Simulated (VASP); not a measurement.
# Ag3O (I4/mmm) in VASP: single point with PBE

Aim: the single point of Ag3O with PBE.

All numbers are computed with VASP 6.6.1; they aren't measurements. Logs are shortened: lines on timing, memory, paths and dates and some standing lists are left out, and cuts for length are marked.

## 1. The cell of the first run

The structure is tetragonal, space group I4/mmm (No. 139). The conventional cell has a = 4.046 Å, b = 4.046 Å, c = 7.650 Å, α = 90.00°, β = 90.00°, γ = 90.00°. Within 4.1 Å of Ag (site symmetry 4/mmm) lie 12 Ag at 2.78 to 4.05 Å and 6 O at 2.86 to 3.83 Å. Ag (site symmetry -4m2) has 14 Ag at 2.78 to 4.05 Å and 4 O at 2.78 Å within 4.1 Å. O (site symmetry 4/mmm) has 14 Ag at 2.78 to 3.83 Å and 4 O at 4.05 Å within 4.1 Å.

## 2. Single point, PBE

File INCAR:

```
SYSTEM = Ag3O
PREC = Accurate
ENCUT = 520
EDIFF = 1E-7
ISMEAR = 0
SIGMA = 0.1
LREAL = .False.
LASPH = .True.
NELM = 80
ALGO = Normal
ISIF = 2
LWAVE = .False.
LCHARG = .False.
GGA = PE
NBANDS = 28
```

File KPOINTS:

```
Automatic mesh
0
Gamma
  18 18 18
  0 0 0
```

File POSCAR:

```
Ag3O
1.0
   -2.0229320711      2.0229320711      3.8250498701
    2.0229320711     -2.0229320711      3.8250498701
    2.0229320711      2.0229320711     -3.8250498701
Ag O
3 1
Direct
    0.5000000000      0.5000000000      0.0000000000
    0.2500000000      0.7500000000      0.5000000000
    0.7500000000      0.2500000000      0.5000000000
    0.0000000000      0.0000000000      0.0000000000
```

Potentials or basis: VASP PAW PBE potentials, release 64 (Ag, O).

Started as:

```bash
$ cat potpaw_PBE.64/Ag/POTCAR potpaw_PBE.64/O/POTCAR > POTCAR
$ mpirun -np 1 vasp_std > vasp.out
```

OUTCAR:

```text
SYSTEM = Ag3O
   PREC = Accurate
   ENCUT = 520
   EDIFF = 1E-7
   ISMEAR = 0
   LREAL = .False.
   LASPH = .True.
   NELM = 80
   ISIF = 2
   GGA = PE

 ion  position               nearest neighbor table
   1  0.500  0.500  0.000-   2 2.78   3 2.78   2 2.78   3 2.78   2 2.78   3 2.78   2 2.78   3 2.78

   2  0.250  0.750  0.500-   1 2.78   4 2.78   1 2.78   4 2.78   4 2.78   1 2.78   4 2.78   1 2.78
                             3 2.86   3 2.86   3 2.86   3 2.86
   3  0.750  0.250  0.500-   1 2.78   4 2.78   1 2.78   4 2.78   1 2.78   4 2.78   1 2.78   4 2.78
                             2 2.86   2 2.86   2 2.86   2 2.86
   4  0.000  0.000  0.000-   2 2.78   3 2.78   2 2.78   3 2.78   3 2.78   2 2.78   3 2.78   2 2.78

  LATTYP: Found a body centered tetragonal cell.
 ALAT       =     4.0458641422
 C/A-ratio  =     1.8908444454

  Lattice vectors:

 A1 = (  -2.0229320711,   2.0229320711,   3.8250498701)
 A2 = (   2.0229320711,  -2.0229320711,   3.8250498701)
 A3 = (   2.0229320711,   2.0229320711,  -3.8250498701)

Analysis of symmetry for initial positions (statically):
=====================================================================
 Subroutine PRICEL returns:
 Original cell was already a primitive cell.

 Routine SETGRP: Setting up the symmetry group for a
 body centered tetragonal supercell.

 Subroutine GETGRP returns: Found 16 space group operations
 (whereof 16 operations were pure point group operations)
 out of a pool of 16 trial point group operations.

The static configuration has the point symmetry D_4h.

Analysis of symmetry for dynamics (positions and initial velocities):
=====================================================================
 Subroutine PRICEL returns:
 Original cell was already a primitive cell.

 Routine SETGRP: Setting up the symmetry group for a
 body centered tetragonal supercell.

 Subroutine GETGRP returns: Found 16 space group operations
 (whereof 16 operations were pure point group operations)
 out of a pool of 16 trial point group operations.

The dynamic configuration has the point symmetry D_4h.

 Subroutine INISYM returns: Found 16 space group operations
 (whereof 16 operations are pure point group operations),
 and found     1 'primitive' translations

----------------------------------------------------------------------------------------

                                     Primitive cell

  volume of cell :      62.6123

  direct lattice vectors                    reciprocal lattice vectors
    -2.022932071  2.022932071  3.825049870     0.000000000  0.247165986  0.130717250
     2.022932071 -2.022932071  3.825049870     0.247165986  0.000000000  0.130717250
     2.022932071  2.022932071 -3.825049870     0.247165986  0.247165986  0.000000000

  length of vectors
     4.776558891  4.776558891  4.776558891     0.279603333  0.279603333  0.349545490

  position of ions in fractional coordinates (direct lattice)
     0.500000000  0.500000000  0.000000000
     0.250000000  0.750000000  0.500000000
     0.750000000  0.250000000  0.500000000
     0.000000000  0.000000000  0.000000000

  ion indices of the primitive-cell ions
   primitive index   ion index
                 1           1
                 2           2
                 3           3
                 4           4

----------------------------------------------------------------------------------------

 KPOINTS: Automatic mesh

Automatic generation of k-mesh.
 Grid dimensions read from file:
 generate k-points for:   18   18   18

 Generating k-lattice:

  Cartesian coordinates                     Fractional coordinates (reciprocal lattice)
     0.000000000  0.013731444  0.007262069     0.055555556  0.000000000  0.000000000
     0.013731444  0.000000000  0.007262069     0.000000000  0.055555556  0.000000000
     0.013731444  0.013731444  0.000000000     0.000000000  0.000000000  0.055555556

  Length of vectors
     0.015533519  0.015533519  0.019419194

  Shift w.r.t. Gamma in fractional coordinates (k-lattice)
     0.000000000  0.000000000  0.000000000

 Subroutine IBZKPT returns following result:
 ===========================================

 Found    480 irreducible k-points:

 Following reciprocal coordinates:
            Coordinates               Weight
  0.000000  0.000000  0.000000      1.000000
  0.055556  0.000000  0.000000      8.000000
  0.111111  0.000000  0.000000      8.000000
  0.166667  0.000000  0.000000      8.000000
  0.222222  0.000000  0.000000      8.000000
  0.277778  0.000000 -0.000000      8.000000
[... 16 lines left out ...]
 -0.277778  0.055556  0.000000     16.000000
 -0.222222  0.055556  0.000000     16.000000
 [... further k-points ...]
   k-points           NKPTS =    480   k-points in BZ     NKDIM =    480   number of bands    NBANDS=     28
   number of dos      NEDOS =    301   number of ions     NIONS =      4
   total plane-waves  NPLWV =  46656
   dimension x,y,z NGX =    36 NGY =   36 NGZ =   36
   dimension x,y,z NGXF=    72 NGYF=   72 NGZF=   72
   ions per type =               3   1
   NGX,Y,Z   is equivalent  to a cutoff of  12.53, 12.53, 12.53 a.u.
   NGXF,Y,Z  is equivalent  to a cutoff of  25.06, 25.06, 25.06 a.u.
 SYSTEM =  Ag3O
   PREC   = accura    normal or accurate (medium, high low for compatibility)
   ISTART =      0    job   : 0-new  1-cont  2-samecut
   ICHARG =      2    charge: 1-file 2-atom 10-const
   ISPIN  =      1    spin polarized calculation?
   LNONCOLLINEAR =      F non collinear calculations
   LSORBIT =      F    spin-orbit coupling
   LASPH  =      T    aspherical Exc in radial PAW
   ENCUT  =  520.0 eV  38.22 Ry    6.18 a.u.   8.88  8.88  8.88*2*pi/ulx,y,z
   NELM   =     80;   NELMIN=  2; NELMDL= -5     # of ELM steps
   EDIFF  = 0.1E-06   stopping-criterion for ELM
   LREAL  =      F    real-space projection
   EDIFFG = 0.1E-05   stopping-criterion for IOM
   NSW    =      0    number of steps for IOM
   IBRION =     -1    ionic relax: 0-MD 1-quasi-New 2-CG
   NFREE  =      0    steps in history (QN), initial steepest desc. (CG)
   ISIF   =      2    stress and relaxation
   ISYM   =      2    0-nonsym 1-usesym 2-fastsym
   POTIM  = 0.5000    time-step for ionic-motion
   TEBEG  =    0.0;   TEEND  =   0.0 temperature during run
   PSTRESS=    0.0 pullay stress
   NELECT =      39.0000    total number of electrons
   NUPDOWN=      -1.0000    fix difference up-down
   EMIN   =  10.00;   EMAX   =-10.00  energy-range for DOS
   EFERMI =   0.00;   METHOD = LEGACY
   ISMEAR =     0;   SIGMA  =   0.10  broadening in eV -4-tet -1-fermi 0-gaus
   EFERMI_NEDOS =   21; number of points for ismear=-14 and -15
   IALGO  =     38    algorithm
   IMIX   =      4    mixing-type and parameters
     AMIX     =   0.40;   BMIX     =  1.00
     AMIX_MAG =   1.60;   BMIX_MAG =  1.00
  volume/ion in A,a.u.               =      15.65       105.63
  Fermi-wavevector in a.u.,A,eV,Ry     =   1.398116  2.642056 26.595685  1.954728
  Thomas-Fermi vector in A             =   2.521305
   LORBIT       =      0    0 simple, 1 ext, 2 COOP (PROOUT), +10 PAW based schemes
   GGA     = PE    functional components
   LHFCALC =     F    Hartree Fock is set to
   AEXX    =    0.0000 exact exchange contribution
   IVDW    =     0    specifies the selected vdW correction
   LEPSILON=     F    determine dielectric tensor
   LRPA    =     F    only Hartree local field effects (RPA)
 non-spin polarized calculation
 Gauss-broadening in eV      SIGMA  =   0.10
  energy-cutoff  :      520.00
  volume of cell :       62.61
 maximum number of plane-waves:      1710
   NGX = 17   NGY = 17   NGZ = 17

 number of electron      38.9999998 magnetization

 Free energy of the ion-electron system (eV)
  ---------------------------------------------------
  ext. energy  EPLUGINS =         0.00000000
  ---------------------------------------------------
  free energy    TOTEN  =       -12.18586932 eV

  energy without entropy =      -12.18109017  energy(sigma->0) =      -12.18347975

 E-fermi :   6.3160     XC(G=0): -11.7519

 val. band max:        6.3144468850   @ k =  -0.2222   0.3333   0.1111
 cond. band min:       6.3161212664   @ k =  -0.4444   0.1667   0.0556
 fundamental gap:      0.0016743814
 Fermi energy:         6.3160005618

 k-point     1 :       0.0000    0.0000    0.0000
  band No.  band energies     occupation
      1     -10.1234      2.00000
      2       0.5287      2.00000
      3       1.0506      2.00000
      4       1.0759      2.00000
      5       1.6455      2.00000
      6       1.6455      2.00000
[... 20 lines left out ...]
     27      16.4712      0.00000
     28      16.4712      0.00000

 k-point     2 :       0.0556    0.0000    0.0000
  band No.  band energies     occupation
      1     -10.1204      2.00000
      2       0.5316      2.00000
      3       1.0800      2.00000
      4       1.0854      2.00000
      5       1.5723      2.00000
      6       1.6263      2.00000
[... 20 lines left out ...]
     27      16.4530      0.00000
     28      16.7081      0.00000

 k-point     3 :       0.1111    0.0000    0.0000
  band No.  band energies     occupation
      1     -10.1120      2.00000
      2       0.5457      2.00000
      3       1.1136      2.00000
      4       1.1626      2.00000
      5       1.4692      2.00000
      6       1.5832      2.00000
[... 20 lines left out ...]
     27      16.4073      0.00000
     28      17.2418      0.00000

 k-point     4 :       0.1667    0.0000    0.0000
  band No.  band energies     occupation
      1     -10.0991      2.00000
      2       0.5819      2.00000
      3       1.1600      2.00000
      4       1.2864      2.00000
      5       1.3984      2.00000
      6       1.5342      2.00000
[... 578 lines left out ...]
     27      17.6914      0.00000
     28      18.3399      0.00000

 k-point    23 :      -0.2778    0.0556    0.0000
  band No.  band energies     occupation
      1     -10.0680      2.00000
      2       0.7545      2.00000
      3       1.2370      2.00000
      4       1.3948      2.00000
      5       1.4945      2.00000
      6       1.5964      2.00000
[... 20 lines left out ...]
     27      17.2704      0.00000
     28      18.3947      0.00000

 k-point    24 :      -0.2222    0.0556    0.0000
  band No.  band energies     occupation
      1     -10.0842      2.00000
      2       0.6767      2.00000
      3       1.1894      2.00000
      4       1.3714      2.00000
      5       1.4046      2.00000
      6       1.5742      2.00000
[... 20 lines left out ...]
     27      17.0401      0.00000
     28      18.2866      0.00000

 [... further k-points ...]

------------------------ aborting loop because EDIFF is reached ----------------------------------------

  FORCE on cell =-STRESS in cart. coord.  units (eV):
  Direction    XX          YY          ZZ          XY          YZ          ZX
  --------------------------------------------------------------------------------------
  -------------------------------------------------------------------------------------
  Total       -0.0598671     -0.0598671     -0.0834811      0.0000000      0.0000000     -0.0000000
  in kB       -1.5319298     -1.5319298     -2.1361867      0.0000000      0.0000000     -0.0000000
  external PRESSURE =      -1.7333488 kB  Pullay stress =       0.0000000 kB

 VOLUME and BASIS-vectors are now :
 -----------------------------------------------------------------------------
  energy-cutoff  :      520.00
  volume of cell :       62.61
      direct lattice vectors                 reciprocal lattice vectors
    -2.022932071  2.022932071  3.825049870     0.000000000  0.247165986  0.130717250
     2.022932071 -2.022932071  3.825049870     0.247165986  0.000000000  0.130717250
     2.022932071  2.022932071 -3.825049870     0.247165986  0.247165986  0.000000000

 POSITION                                       TOTAL-FORCE (eV/Angst)
 -----------------------------------------------------------------------------------
      0.00000      0.00000      3.82505         0.000000      0.000000     -0.000000
      2.02293     -0.00000      1.91252         0.000000      0.000000      0.000000
     -0.00000      2.02293      1.91252        -0.000000     -0.000000     -0.000000
      0.00000      0.00000      0.00000         0.000000      0.000000     -0.000000
 -----------------------------------------------------------------------------------
    total drift:                               -0.000000      0.000000      0.000000

  FREE ENERGIE OF THE ION-ELECTRON SYSTEM (eV)
  ---------------------------------------------------
  free  energy   TOTEN  =       -12.1858693191 eV

  energy  without entropy=      -12.1810901743  energy(sigma->0) =      -12.18347975
```

Wall time 5.2 min (1 thread of Intel Xeon 6975P-C (Granite Rapids), shared host); peak memory 0.73 GiB.

Results:

* Free energy: -12.1859 eV
* Pressure: -0.2 GPa
* Band gap on the k mesh: zero (an odd number of electrons rules out a gap without spin polarisation)

Caveat: an odd number of electrons without spin polarisation forces a metal; a magnetic or distorted state may lie lower.
